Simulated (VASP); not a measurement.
# Mn (Pm-3m) in VASP: notebook

Aim: see how the results for Mn move with the level of theory and the settings. Levels: HSE06, PBE. Tasks: single point.

All numbers are computed with VASP 6.6.1; they aren't measurements. Logs are shortened: lines on timing, memory, paths and dates and some standing lists are left out, and cuts for length are marked.

### Step 1. The cell of the first run

It takes space group Pm-3m (No. 221, cubic). Conventional cell: a = 2.373 Å, b = 2.373 Å, c = 2.373 Å, α = 90.00°, β = 90.00°, γ = 90.00°. Within 3.1 Å of Mn (site symmetry m-3m) lie 6 Mn at 2.37 Å.

This isn't the form of Mn at room conditions, which is a 58-atom cubic cell.

### Step 2. Single point, HSE06, collinear spin, antiferromagnetic start

POSCAR reads:

```
Mn
1.0
    0.0000000000      2.3731139295      2.3731139295
    2.3731139295      0.0000000000      2.3731139295
    2.3731139295      2.3731139295      0.0000000000
Mn
2
Direct
    0.0000000000      0.0000000000      0.0000000000
    0.5000000000      0.5000000000      0.5000000000
```

INCAR.step1 reads:

```
SYSTEM = Mn
ALGO     = Normal         ! electronic algorithm
EDIFF    = 1E-5           ! SCF threshold, eV
ENCUT    = 520            ! plane-wave cutoff, eV
GGA      = PE             ! functional
ISIF     = 2              ! what is computed and relaxed
ISMEAR   = -1             ! smearing method
ISPIN    = 2              ! spin polarisation
KPAR     = 4            
LASPH    = .TRUE.         ! aspherical terms in the spheres
LCHARG   = .FALSE.        ! write CHGCAR
LMAXMIX  = 4              ! l up to which the mixer works
LORBIT   = 11             ! projections on sites
LREAL    = .FALSE.        ! projectors in reciprocal space
LWAVE    = .TRUE.         ! write WAVECAR
MAGMOM   = 2.238 -2.238   ! initial moments
NBANDS   = 24             ! bands
NELM     = 150            ! most SCF steps
PREC     = Accurate       ! precision mode
SIGMA    = 0.1            ! smearing width, eV
```

INCAR.step2 reads:

```
SYSTEM = Mn
ALGO     = Normal         ! electronic algorithm
EDIFF    = 1E-6           ! SCF threshold, eV
ENCUT    = 520            ! plane-wave cutoff, eV
GGA      = PE             ! functional
HFSCREEN = 0.2079         ! screening, 1/A
ISIF     = 2              ! what is computed and relaxed
ISMEAR   = -1             ! smearing method
ISPIN    = 2              ! spin polarisation
ISTART   = 1            
KPAR     = 4            
LASPH    = .TRUE.         ! aspherical terms in the spheres
LCHARG   = .FALSE.        ! write CHGCAR
LHFCALC  = .TRUE.         ! exact exchange
LMAXMIX  = 4              ! l up to which the mixer works
LORBIT   = 11             ! projections on sites
LREAL    = .FALSE.        ! projectors in reciprocal space
LWAVE    = .FALSE.        ! write WAVECAR
MAGMOM   = 2.238 -2.238   ! initial moments
NBANDS   = 24             ! bands
NELM     = 150            ! most SCF steps
PREC     = Accurate       ! precision mode
PRECFOCK = Normal       
SIGMA    = 0.1            ! smearing width, eV
```

KPOINTS reads:

```
k-points
0
G
  6 6 6
  0 0 0
```

Potentials or basis: VASP PAW PBE potentials, release 64 (Mn_pv).

Command:

```console
cat potpaw_PBE.64/Mn_pv/POTCAR > POTCAR
cp INCAR.step1 INCAR
mpirun -np 4 vasp_std > vasp.out
cp INCAR.step2 INCAR
mpirun -np 4 vasp_std > vasp.out
```

OUTCAR:

```text
SYSTEM = Mn
   EDIFF = 1E-6
   ENCUT = 520
   GGA = PE
   HFSCREEN = 0.2079
   ISIF = 2
   ISMEAR = -1
   ISPIN = 2
   ISTART = 1
   LASPH = .TRUE.
   LHFCALC = .TRUE.
   LORBIT = 11
   LREAL = .FALSE.
   NELM = 150
   PREC = Accurate
   PRECFOCK = Normal

 ion  position               nearest neighbor table
   1  0.000  0.000  0.000-   2 2.37   2 2.37   2 2.37   2 2.37   2 2.37   2 2.37
   2  0.500  0.500  0.500-   1 2.37   1 2.37   1 2.37   1 2.37   1 2.37   1 2.37

  LATTYP: Found a face centered cubic cell.
 ALAT       =     4.7462278590

  Lattice vectors:

 A1 = (   0.0000000000,   2.3731139295,   2.3731139295)
 A2 = (   2.3731139295,   0.0000000000,   2.3731139295)
 A3 = (   2.3731139295,   2.3731139295,   0.0000000000)

Analysis of symmetry for initial positions (statically):
=====================================================================
 Subroutine PRICEL returns following result:

  LATTYP: Found a simple cubic cell.
 ALAT       =     2.3731139295
[... 12 lines left out ...]
 Subroutine GETGRP returns: Found 48 space group operations
 (whereof 48 operations were pure point group operations)
 out of a pool of 48 trial point group operations.

The static configuration has the point symmetry O_h .

Analysis of symmetry for dynamics (positions and initial velocities):
=====================================================================
 Subroutine PRICEL returns following result:

  LATTYP: Found a simple cubic cell.
 ALAT       =     2.3731139295
[... 12 lines left out ...]
 Subroutine GETGRP returns: Found 48 space group operations
 (whereof 48 operations were pure point group operations)
 out of a pool of 48 trial point group operations.

The dynamic configuration has the point symmetry O_h .

Analysis of structural, dynamic, and magnetic symmetry:
=====================================================================
 Subroutine PRICEL returns following result:

  LATTYP: Found a simple cubic cell.
 ALAT       =     2.3731139295
[... 12 lines left out ...]
 Subroutine GETGRP returns: Found 48 space group operations
 (whereof 48 operations were pure point group operations)
 out of a pool of 48 trial point group operations.

The overall configuration has the point symmetry O_h .

 Subroutine INISYM returns: Found 48 space group operations
 (whereof 48 operations are pure point group operations),
 and found     2 'primitive' translations

----------------------------------------------------------------------------------------

                                     Primitive cell

  volume of cell :      13.3646

  direct lattice vectors                    reciprocal lattice vectors
    -2.373113930  0.000000000  0.000000000    -0.421387270  0.000000000  0.000000000
     0.000000000  0.000000000  2.373113930     0.000000000  0.000000000  0.421387270
     0.000000000  2.373113930  0.000000000     0.000000000  0.421387270  0.000000000

  length of vectors
     2.373113930  2.373113930  2.373113930     0.421387270  0.421387270  0.421387270

  position of ions in fractional coordinates (direct lattice)
     0.000000000  0.000000000  0.000000000

  ion indices of the primitive-cell ions
   primitive index   ion index
                 1           1

----------------------------------------------------------------------------------------

 KPOINTS: k-points

Automatic generation of k-mesh.
 Grid dimensions read from file:
 generate k-points for:    6    6    6

 Generating k-lattice:

  Cartesian coordinates                     Fractional coordinates (reciprocal lattice)
    -0.035115606  0.035115606  0.035115606     0.166666667  0.000000000  0.000000000
     0.035115606 -0.035115606  0.035115606     0.000000000  0.166666667  0.000000000
     0.035115606  0.035115606 -0.035115606     0.000000000  0.000000000  0.166666667

  Length of vectors
     0.060822013  0.060822013  0.060822013

  Shift w.r.t. Gamma in fractional coordinates (k-lattice)
     0.000000000  0.000000000  0.000000000

 Subroutine IBZKPT returns following result:
 ===========================================

 Found     16 irreducible k-points:

 Following reciprocal coordinates:
            Coordinates               Weight
  0.000000  0.000000  0.000000      1.000000
  0.166667  0.000000  0.000000      8.000000
  0.333333  0.000000  0.000000      8.000000
  0.500000  0.000000  0.000000      4.000000
  0.166667  0.166667  0.000000      6.000000
  0.333333  0.166667  0.000000     24.000000
[... 8 lines left out ...]
 -0.333333  0.333333  0.166667     24.000000
 -0.333333  0.500000  0.166667     12.000000
   k-points           NKPTS =     16   k-points in BZ     NKDIM =    216   number of bands    NBANDS=     24
   number of dos      NEDOS =    301   number of ions     NIONS =      2
   total plane-waves  NPLWV =  21952
   dimension x,y,z NGX =    28 NGY =   28 NGZ =   28
   dimension x,y,z NGXF=    56 NGYF=   56 NGZF=   56
   ions per type =               2
   NGX,Y,Z   is equivalent  to a cutoff of  13.87, 13.87, 13.87 a.u.
   NGXF,Y,Z  is equivalent  to a cutoff of  27.74, 27.74, 27.74 a.u.
 SYSTEM =  Mn
   PREC   = accura    normal or accurate (medium, high low for compatibility)
   ISTART =      1    job   : 0-new  1-cont  2-samecut
   ICHARG =      0    charge: 1-file 2-atom 10-const
   ISPIN  =      2    spin polarized calculation?
   LNONCOLLINEAR =      F non collinear calculations
   LSORBIT =      F    spin-orbit coupling
   LASPH  =      T    aspherical Exc in radial PAW
   ENCUT  =  520.0 eV  38.22 Ry    6.18 a.u.   6.24  6.24  6.24*2*pi/ulx,y,z
   NELM   =    150;   NELMIN=  2; NELMDL=  0     # of ELM steps
   EDIFF  = 0.1E-05   stopping-criterion for ELM
   LREAL  =      F    real-space projection
   EDIFFG = 0.1E-04   stopping-criterion for IOM
   NSW    =      0    number of steps for IOM
   IBRION =     -1    ionic relax: 0-MD 1-quasi-New 2-CG
   NFREE  =      0    steps in history (QN), initial steepest desc. (CG)
   ISIF   =      2    stress and relaxation
   ISYM   =      3    0-nonsym 1-usesym 2-fastsym
   POTIM  = 0.5000    time-step for ionic-motion
   TEBEG  =    0.0;   TEEND  =   0.0 temperature during run
   PSTRESS=    0.0 pullay stress
   NELECT =      26.0000    total number of electrons
   NUPDOWN=      -1.0000    fix difference up-down
   EMIN   =  10.00;   EMAX   =-10.00  energy-range for DOS
   EFERMI =   0.00;   METHOD = LEGACY
   ISMEAR =    -1;   SIGMA  =   0.10  broadening in eV -4-tet -1-fermi 0-gaus
   EFERMI_NEDOS =   21; number of points for ismear=-14 and -15
   IALGO  =     38    algorithm
   IMIX   =      1    mixing-type and parameters
     AMIX     =   0.40;   BMIX     =  1.00
     AMIX_MAG =   1.60;   BMIX_MAG =  1.00
  volume/ion in A,a.u.               =      13.36        90.19
  Fermi-wavevector in a.u.,A,eV,Ry     =   1.622074  3.065276 35.798621  2.631124
  Thomas-Fermi vector in A             =   2.715747
   LORBIT       =     11    0 simple, 1 ext, 2 COOP (PROOUT), +10 PAW based schemes
   GGA     = PE    functional components
   LHFCALC =     T    Hartree Fock is set to
   PRECFOCK=normal    Normal, Fast or Accurate (Low or Medium for compatibility)
   ENCUT4O =  -1.0   cutoff for four orbital integrals eV
   NKREDX  =     1    reduce k-point grid by
   NKREDY  =     1    reduce k-point grid by
   NKREDZ  =     1    reduce k-point grid by
   AEXX    =    0.2500 exact exchange contribution
   HFSCREEN=    0.2079 screening length (either q_TF or 0.3 A-1)
   HFSCREENC=   0.2079 screening length for correlation (either q_TF or 0.3 A-1)
   ENCUTFOCK=  -1.0 apply spherical cutoff to Coloumb kernel
   IVDW    =     0    specifies the selected vdW correction
   LEPSILON=     F    determine dielectric tensor
   LRPA    =     F    only Hartree local field effects (RPA)
 spin polarized calculation
  energy-cutoff  :      520.00
  volume of cell :       26.73
 maximum number of plane-waves:       745
 NGX is ok and might be reduce to    28

 number of electron      25.9999990 magnetization       0.0000000

 number of electron      25.9999990 magnetization      -0.0000000

 Free energy of the ion-electron system (eV)
  ---------------------------------------------------
  ext. energy  EPLUGINS =         0.00000000
  ---------------------------------------------------
  free energy    TOTEN  =       -23.66072551 eV

  energy without entropy =      -23.60575465  energy(sigma->0) =      -23.63324008

 E-fermi :   9.4079     XC(G=0): -10.2380

 val. band max:        9.3841202427   @ k =   0.5000   0.0000   0.0000
 cond. band min:       9.4166076447   @ k =   0.3333   0.1667   0.0000
 fundamental gap:      0.0324874020
 Fermi energy:         9.4079377292

 spin component 1

 k-point     1 :       0.0000    0.0000    0.0000
  band No.  band energies     occupation
      1     -45.9270      1.00000
      2     -45.9270      1.00000
      3     -45.9270      1.00000
      4     -40.4949      1.00000
      5     -40.4949      1.00000
      6     -40.4949      1.00000
[... 421 lines left out ...]
     23      28.0356      0.00000
     24      31.2826      0.00000
 Fermi energy:         9.4079377292

 spin component 2

 k-point     1 :       0.0000    0.0000    0.0000
  band No.  band energies     occupation
      1     -45.9270      1.00000
      2     -45.9270      1.00000
      3     -45.9270      1.00000
      4     -40.4949      1.00000
      5     -40.4949      1.00000
      6     -40.4949      1.00000
[... 421 lines left out ...]
     23      28.0356      0.00000
     24      31.2826      0.00000

------------------------ aborting loop because EDIFF is reached ----------------------------------------

  FORCE on cell =-STRESS in cart. coord.  units (eV):
  Direction    XX          YY          ZZ          XY          YZ          ZX
  --------------------------------------------------------------------------------------
  -------------------------------------------------------------------------------------
  Total        5.9777800      5.9777800      5.9777800     -0.0000000     -0.0000000     -0.0000000
  in kB      358.3148012    358.3148012    358.3148012     -0.0000000     -0.0000000     -0.0000000
  external PRESSURE =     358.3148012 kB  Pullay stress =       0.0000000 kB

 VOLUME and BASIS-vectors are now :
 -----------------------------------------------------------------------------
  energy-cutoff  :      520.00
  volume of cell :       26.73
      direct lattice vectors                 reciprocal lattice vectors
     0.000000000  2.373113930  2.373113930    -0.210693635  0.210693635  0.210693635
     2.373113930  0.000000000  2.373113930     0.210693635 -0.210693635  0.210693635
     2.373113930  2.373113930  0.000000000     0.210693635  0.210693635 -0.210693635

 POSITION                                       TOTAL-FORCE (eV/Angst)
 -----------------------------------------------------------------------------------
      0.00000      0.00000      0.00000         0.000000      0.000000      0.000000
      2.37311      2.37311      2.37311        -0.000000     -0.000000     -0.000000
 -----------------------------------------------------------------------------------
    total drift:                               -0.000001     -0.000001     -0.000000

  FREE ENERGIE OF THE ION-ELECTRON SYSTEM (eV)
  ---------------------------------------------------
  free  energy   TOTEN  =       -23.6607255137 eV

  energy  without entropy=      -23.6057546527  energy(sigma->0) =      -23.63324008

 total charge

# of ion       s       p       d       tot
------------------------------------------
    1        0.477   6.313   5.024  11.814
    2        0.477   6.313   5.024  11.814
--------------------------------------------------
tot          0.954  12.627  10.048  23.629

 magnetization (x)

# of ion       s       p       d       tot
------------------------------------------
    1        0.105   0.019   3.636   3.760
    2       -0.105  -0.019  -3.636  -3.760
--------------------------------------------------
tot          0.000   0.000   0.000   0.000
```

Run time: 56 min. Hardware: 4 MPI ranks of Intel Xeon Platinum 8375C at 2.90GHz (Ice Lake), shared host; peak memory 0.27 GiB.

Results:

* Free energy: -23.6607 eV
* Pressure: 35.8 GPa
* Band gap on the k mesh: zero (filled and empty bands overlap)
* Net moment: 0.00 μB per cell
* Site moments: Mn +3.76, -3.76 μB
* Valence electrons inside the program's atomic spheres: Mn 11.81

Caveat: the k points lie up to 0.38 Å⁻¹ apart, too coarse for converged energies and pressures of a metal; the antiferromagnetic order is the one typed at the start, and another may lie lower; the PAW data sets were made with another functional, which shifts forces and pressure a little.

(Part 1 of 2 ends here.)

The gap in the log of VASP goes by the Fermi energy; the results here count the filled bands.